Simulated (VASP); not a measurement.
# ZnNi2O5 (Cmcm) in VASP: single point with PBE

Aim: the single point of ZnNi2O5 with PBE.

Everything below comes from runs of VASP 6.6.1. Logs are shortened: lines on timing, memory, paths and dates and some standing lists are left out, and cuts for length are marked.

## Step 1: The cell of the first run

Symmetry: Cmcm, No. 63, orthorhombic system. The conventional cell has a = 3.674 Å, b = 9.385 Å, c = 9.572 Å, α = 90.00°, β = 90.00°, γ = 90.00°. Zn (site symmetry m2m) has 6 O at 1.95 to 2.18 Å within 2.6 Å. Ni (site symmetry m) has 6 O at 1.80 to 1.99 Å within 2.4 Å. O (site symmetry m) has 2 Ni at 1.80 to 1.83 Å and 1 Zn at 1.95 Å and 1 O at 2.31 Å within 2.4 Å. Within 2.8 Å of O (site symmetry m) lie 3 Ni at 1.90 to 1.96 Å and 1 Zn at 2.18 Å and 7 O at 2.40 to 2.75 Å. O (site symmetry m2m) has 2 Ni at 1.99 Å and 2 Zn at 2.00 Å and 6 O at 2.66 to 2.81 Å within 2.9 Å.

## Step 2: Single point, PBE (10.31 Å³/atom)

INCAR reads:

```
SYSTEM = ZnNi2O5
  PREC = Accurate
  ENCUT = 600
  EDIFF = 1E-6
  ISMEAR = 0
  SIGMA = 0.1
  LREAL = .FALSE.
  LASPH = .TRUE.
  NELM = 120
  ALGO = Normal
  ISIF = 2
  LWAVE = .FALSE.
  LCHARG = .TRUE.
  GGA = PE
  LELF = .TRUE.
  LVHAR = .TRUE.
  NBANDS = 76
  GGA_COMPAT = .FALSE.
```

KPOINTS reads:

```
regular mesh
0
G
  10 10 4
  0 0 0
```

POSCAR reads:

```
ZnNi2O5
1.0
    1.8371408846     -4.6924109402      0.0000000000
    1.8371408846      4.6924109402      0.0000000000
    0.0000000000      0.0000000000      9.5721362164
Zn Ni O
2 4 10
Direct
    0.1997172504      0.8002827496      0.7500000000
    0.8002827496      0.1997172504      0.2500000000
    0.8632732411      0.1367267589      0.5578176396
    0.8632732411      0.1367267589      0.9421823604
    0.1367267589      0.8632732411      0.4421823604
    0.1367267589      0.8632732411      0.0578176396
    0.0467234339      0.9532765661      0.6118025352
    0.0467234339      0.9532765661      0.8881974648
    0.3130235887      0.6869764113      0.9485512995
    0.3130235887      0.6869764113      0.5514487005
    0.9532765661      0.0467234339      0.3881974648
    0.9532765661      0.0467234339      0.1118025352
    0.6869764113      0.3130235887      0.4485512995
    0.6869764113      0.3130235887      0.0514487005
    0.2168619059      0.7831380941      0.2500000000
    0.7831380941      0.2168619059      0.7500000000
```

Potentials or basis: VASP PAW PBE potentials, release 64 (Zn, Ni, O).

Command:

```console
> cat potpaw_PBE.64/Zn/POTCAR potpaw_PBE.64/Ni/POTCAR potpaw_PBE.64/O/POTCAR > POTCAR
> mpirun -np 1 vasp_std > vasp.out
```

OUTCAR:

```text
SYSTEM = ZnNi2O5
   PREC = Accurate
   ENCUT = 600
   EDIFF = 1E-6
   ISMEAR = 0
   LREAL = .FALSE.
   LASPH = .TRUE.
   NELM = 120
   ISIF = 2
   GGA = PE

 ion  position               nearest neighbor table
   1  0.200  0.800  0.750-   7 1.95   8 1.95  16 2.00  16 2.00  10 2.18   9 2.18   6 3.01   5 3.01
                             3 3.02   3 3.02   4 3.02   4 3.02
   2  0.800  0.200  0.250-  11 1.95  12 1.95  15 2.00  15 2.00  14 2.18  13 2.18   4 3.01   3 3.01
                             5 3.02   5 3.02   6 3.02   6 3.02
   3  0.863  0.137  0.558-   7 1.80  11 1.83  10 1.90  10 1.90  13 1.96  16 1.99   5 2.79   2 3.01
                             1 3.02   1 3.02   5 3.02   5 3.02
   4  0.863  0.137  0.942-   8 1.80  12 1.83   9 1.90   9 1.90  14 1.96  16 1.99   6 2.79   2 3.01
                             1 3.02   1 3.02   6 3.02   6 3.02
   5  0.137  0.863  0.442-  11 1.80   7 1.83  13 1.90  13 1.90  10 1.96  15 1.99   3 2.79   1 3.01
                             2 3.02   2 3.02   3 3.02   3 3.02
   6  0.137  0.863  0.058-  12 1.80   8 1.83  14 1.90  14 1.90   9 1.96  15 1.99   4 2.79   1 3.01
                             2 3.02   2 3.02   4 3.02   4 3.02
   7  0.047  0.953  0.612-   3 1.80   5 1.83   1 1.95
   8  0.047  0.953  0.888-   4 1.80   6 1.83   1 1.95
   9  0.313  0.687  0.949-   4 1.90   4 1.90   6 1.96   1 2.18
  10  0.313  0.687  0.551-   3 1.90   3 1.90   5 1.96   1 2.18
  11  0.953  0.047  0.388-   5 1.80   3 1.83   2 1.95
  12  0.953  0.047  0.112-   6 1.80   4 1.83   2 1.95
  13  0.687  0.313  0.449-   5 1.90   5 1.90   3 1.96   2 2.18
  14  0.687  0.313  0.051-   6 1.90   6 1.90   4 1.96   2 2.18
  15  0.217  0.783  0.250-   5 1.99   6 1.99   2 2.00   2 2.00
  16  0.783  0.217  0.750-   3 1.99   4 1.99   1 2.00   1 2.00

  LATTYP: Found a base centered orthorhombic cell.
 ALAT       =     3.6742817692
 B/A-ratio  =     2.5541922122
 C/A-ratio  =     2.6051720629

  Lattice vectors:

 A1 = (   1.8371408846,  -4.6924109402,   0.0000000000)
 A2 = (   1.8371408846,   4.6924109402,   0.0000000000)
 A3 = (   0.0000000000,   0.0000000000,   9.5721362164)

Analysis of symmetry for initial positions (statically):
=====================================================================
 Subroutine PRICEL returns:
 Original cell was already a primitive cell.

 Routine SETGRP: Setting up the symmetry group for a
 base centered orthorhombic supercell.

 Subroutine GETGRP returns: Found  8 space group operations
 (whereof  4 operations were pure point group operations)
 out of a pool of  8 trial point group operations.

The static configuration has the point symmetry C_2h.
 The point group associated with its full space group is D_2h.

Analysis of symmetry for dynamics (positions and initial velocities):
=====================================================================
 Subroutine PRICEL returns:
 Original cell was already a primitive cell.

 Routine SETGRP: Setting up the symmetry group for a
 base centered orthorhombic supercell.

 Subroutine GETGRP returns: Found  8 space group operations
 (whereof  4 operations were pure point group operations)
 out of a pool of  8 trial point group operations.

The dynamic configuration has the point symmetry C_2h.
 The point group associated with its full space group is D_2h.

 Subroutine INISYM returns: Found  8 space group operations
 (whereof  4 operations are pure point group operations),
 and found     1 'primitive' translations

----------------------------------------------------------------------------------------

                                     Primitive cell

  volume of cell :     165.0355

  direct lattice vectors                    reciprocal lattice vectors
     1.837140885 -4.692410940  0.000000000     0.272162034 -0.106555032  0.000000000
     1.837140885  4.692410940  0.000000000     0.272162034  0.106555032  0.000000000
     0.000000000  0.000000000  9.572136216     0.000000000  0.000000000  0.104469888

  length of vectors
     5.039226832  5.039226832  9.572136216     0.292277518  0.292277518  0.104469888

  position of ions in fractional coordinates (direct lattice)
     0.199717250  0.800282750  0.750000000
     0.800282750  0.199717250  0.250000000
     0.863273241  0.136726759  0.557817640
     0.863273241  0.136726759  0.942182360
     0.136726759  0.863273241  0.442182360
     0.136726759  0.863273241  0.057817640
[... 8 lines left out ...]
     0.216861906  0.783138094  0.250000000
     0.783138094  0.216861906  0.750000000

  ion indices of the primitive-cell ions
   primitive index   ion index
                 1           1
                 2           2
                 3           3
                 4           4
                 5           5
                 6           6
[... 8 lines left out ...]
                15          15
                16          16

----------------------------------------------------------------------------------------

 KPOINTS: regular mesh

Automatic generation of k-mesh.
 Grid dimensions read from file:
 generate k-points for:   10   10    4

 Generating k-lattice:

  Cartesian coordinates                     Fractional coordinates (reciprocal lattice)
     0.027216203 -0.010655503  0.000000000     0.100000000 -0.000000000  0.000000000
     0.027216203  0.010655503  0.000000000    -0.000000000  0.100000000  0.000000000
     0.000000000  0.000000000  0.026117472     0.000000000  0.000000000  0.250000000

  Length of vectors
     0.029227752  0.029227752  0.026117472

  Shift w.r.t. Gamma in fractional coordinates (k-lattice)
     0.000000000  0.000000000  0.000000000

 Subroutine IBZKPT returns following result:
 ===========================================

 Found     93 irreducible k-points:

 Following reciprocal coordinates:
            Coordinates               Weight
  0.000000  0.000000  0.000000      1.000000
  0.100000  0.000000  0.000000      4.000000
  0.200000  0.000000  0.000000      4.000000
  0.300000  0.000000  0.000000      4.000000
  0.400000 -0.000000  0.000000      4.000000
  0.500000  0.000000  0.000000      2.000000
[... 16 lines left out ...]
  0.300000  0.300000  0.000000      2.000000
  0.400000  0.300000  0.000000      4.000000
 [... further k-points ...]
   k-points           NKPTS =     93   k-points in BZ     NKDIM =     93   number of bands    NBANDS=     76
   number of dos      NEDOS =    301   number of ions     NIONS =     16
   total plane-waves  NPLWV = 128000
   dimension x,y,z NGX =    40 NGY =   40 NGZ =   80
   dimension x,y,z NGXF=    80 NGYF=   80 NGZF=  160
   ions per type =               2   4  10
   NGX,Y,Z   is equivalent  to a cutoff of  13.20, 13.20, 13.89 a.u.
   NGXF,Y,Z  is equivalent  to a cutoff of  26.39, 26.39, 27.79 a.u.
 SYSTEM =  ZnNi2O5
   PREC   = accura    normal or accurate (medium, high low for compatibility)
   ISTART =      0    job   : 0-new  1-cont  2-samecut
   ICHARG =      2    charge: 1-file 2-atom 10-const
   ISPIN  =      1    spin polarized calculation?
   LNONCOLLINEAR =      F non collinear calculations
   LSORBIT =      F    spin-orbit coupling
   LASPH  =      T    aspherical Exc in radial PAW
   ENCUT  =  600.0 eV  44.10 Ry    6.64 a.u.  10.06 10.06 19.12*2*pi/ulx,y,z
   NELM   =    120;   NELMIN=  2; NELMDL= -5     # of ELM steps
   EDIFF  = 0.1E-05   stopping-criterion for ELM
   LREAL  =      F    real-space projection
   EDIFFG = 0.1E-04   stopping-criterion for IOM
   NSW    =      0    number of steps for IOM
   IBRION =     -1    ionic relax: 0-MD 1-quasi-New 2-CG
   NFREE  =      0    steps in history (QN), initial steepest desc. (CG)
   ISIF   =      2    stress and relaxation
   ISYM   =      2    0-nonsym 1-usesym 2-fastsym
   POTIM  = 0.5000    time-step for ionic-motion
   TEBEG  =    0.0;   TEEND  =   0.0 temperature during run
   PSTRESS=    0.0 pullay stress
   NELECT =     124.0000    total number of electrons
   NUPDOWN=      -1.0000    fix difference up-down
   EMIN   =  10.00;   EMAX   =-10.00  energy-range for DOS
   EFERMI =   0.00;   METHOD = LEGACY
   ISMEAR =     0;   SIGMA  =   0.10  broadening in eV -4-tet -1-fermi 0-gaus
   EFERMI_NEDOS =   21; number of points for ismear=-14 and -15
   IALGO  =     38    algorithm
   IMIX   =      4    mixing-type and parameters
     AMIX     =   0.40;   BMIX     =  1.00
     AMIX_MAG =   1.60;   BMIX_MAG =  1.00
  volume/ion in A,a.u.               =      10.31        69.61
  Fermi-wavevector in a.u.,A,eV,Ry     =   1.488297  2.812474 30.137285  2.215028
  Thomas-Fermi vector in A             =   2.601349
   LORBIT       =      0    0 simple, 1 ext, 2 COOP (PROOUT), +10 PAW based schemes
   GGA     = PE    functional components
   LHFCALC =     F    Hartree Fock is set to
   AEXX    =    0.0000 exact exchange contribution
   IVDW    =     0    specifies the selected vdW correction
   LEPSILON=     F    determine dielectric tensor
   LRPA    =     F    only Hartree local field effects (RPA)
 non-spin polarized calculation
 Gauss-broadening in eV      SIGMA  =   0.10
  energy-cutoff  :      600.00
  volume of cell :      165.04
 maximum number of plane-waves:      5542
   NGX = 21   NGY = 21   NGZ = 39

 number of electron     123.9999999 magnetization

 Free energy of the ion-electron system (eV)
  ---------------------------------------------------
  ext. energy  EPLUGINS =         0.00000000
  ---------------------------------------------------
  free energy    TOTEN  =       -85.54342478 eV

  energy without entropy =      -85.53154124  energy(sigma->0) =      -85.53748301

 E-fermi :   3.1007     XC(G=0): -11.1069

 val. band max:        3.0976021855   @ k =  -0.1000   0.1000   0.5000
 cond. band min:       3.1144933035   @ k =   0.0000   0.0000   0.2500
 fundamental gap:      0.0168911180
 Fermi energy:         3.1007187504

 k-point     1 :       0.0000    0.0000    0.0000
  band No.  band energies     occupation
      1     -16.5211      2.00000
      2     -16.2243      2.00000
      3     -15.0509      2.00000
      4     -14.9367      2.00000
      5     -14.7919      2.00000
      6     -14.5251      2.00000
[... 66 lines left out ...]
     73      11.8840      0.00000
     74      12.8079      0.00000
[... 1769 lines left out ...]
     73      12.0229      0.00000
     74      12.3506      0.00000

 [... further k-points ...]

 [bands above 74 left out]

------------------------ aborting loop because EDIFF is reached ----------------------------------------

  FORCE on cell =-STRESS in cart. coord.  units (eV):
  Direction    XX          YY          ZZ          XY          YZ          ZX
  --------------------------------------------------------------------------------------
  -------------------------------------------------------------------------------------
  Total        5.6318972      5.9140049      5.7746577      0.0000000     -0.0000000      0.0000000
  in kB       54.6748925     57.4136154     56.0608219      0.0000000     -0.0000000      0.0000000
  external PRESSURE =      56.0497766 kB  Pullay stress =       0.0000000 kB

 VOLUME and BASIS-vectors are now :
 -----------------------------------------------------------------------------
  energy-cutoff  :      600.00
  volume of cell :      165.04
      direct lattice vectors                 reciprocal lattice vectors
     1.837140885 -4.692410940  0.000000000     0.272162034 -0.106555032  0.000000000
     1.837140885  4.692410940  0.000000000     0.272162034  0.106555032  0.000000000
     0.000000000  0.000000000  9.572136216     0.000000000  0.000000000  0.104469888

 POSITION                                       TOTAL-FORCE (eV/Angst)
 -----------------------------------------------------------------------------------
      1.83714      2.81810      7.17910         0.000000     -0.029804      0.000000
      1.83714     -2.81810      2.39303         0.000000      0.029804     -0.000000
      1.83714     -3.40925      5.33951         0.000000      0.049300      0.053324
      1.83714     -3.40925      9.01870         0.000000      0.049300     -0.053324
      1.83714      3.40925      4.23263         0.000000     -0.049300     -0.053324
      1.83714      3.40925      0.55344         0.000000     -0.049300      0.053324
[... 8 lines left out ...]
      1.83714      2.65720      2.39303         0.000000      0.023736      0.000000
      1.83714     -2.65720      7.17910         0.000000     -0.023736     -0.000000
 -----------------------------------------------------------------------------------
    total drift:                                0.000000      0.000000      0.000000

  FREE ENERGIE OF THE ION-ELECTRON SYSTEM (eV)
  ---------------------------------------------------
  free  energy   TOTEN  =       -85.5434247841 eV

  energy  without entropy=      -85.5315412351  energy(sigma->0) =      -85.53748301
```

It took 79 min on 1 thread of Intel Xeon 8259CL, shared host; peak memory 1.1 GiB.

What came out:

```yaml
Free_energy: -85.5434 eV
Pressure: 5.6 GPa
Largest_force: 0.073 eV/Å
Band_gap_on_the_k_mesh: zero (bands 62 and 63 overlap by 0.11 eV)
```

Forces on the atoms (eV/Å):
```
Zn   0.000 -0.030  0.000
Zn   0.000  0.030  0.000
Ni   0.000  0.049  0.053
Ni   0.000  0.049 -0.053
Ni   0.000 -0.049 -0.053
Ni   0.000 -0.049  0.053
O    0.000  0.009  0.044
O    0.000  0.009 -0.044
O    0.000  0.004 -0.011
O    0.000  0.004  0.011
O    0.000 -0.009 -0.044
O    0.000 -0.009  0.044
O    0.000 -0.004 -0.011
O    0.000 -0.004  0.011
O    0.000  0.024  0.000
O    0.000 -0.024  0.000
```

Stress tensor (GPa, compression positive):
```
5.47 0.00 0.00
0.00 5.74 0.00
0.00 0.00 5.61
```

Levels at points of the mesh, in eV from the Fermi level:
```
           k point  band 60  band 61  band 62  band 63  band 64  band 65
(0.00, 0.00, 0.00)    -0.08    -0.02     0.02     0.04     0.13     0.19
(0.50, 0.00, 0.00)    -0.48    -0.37    -0.33     0.30     0.86     1.30
(0.50, 0.50, 0.00)    -0.52    -0.39    -0.28    -0.06     0.18     0.22
(0.00, 0.00, 0.50)    -0.17    -0.01    -0.01     0.07     0.07     0.25
(0.50, 0.00, 0.50)    -0.53    -0.35    -0.35     0.85     0.85     1.25
(0.50, 0.50, 0.50)    -0.51    -0.45    -0.45     0.20     0.20     0.24
```

Caveat: the cell stands under pressure; the run has no spin polarisation; semilocal functionals often make such compounds metallic where correlation or magnetic order opens a gap, which also shifts bond lengths. With open d or f shells a metallic result of PBE can be an artefact of self-interaction; +U or a hybrid may open a gap.
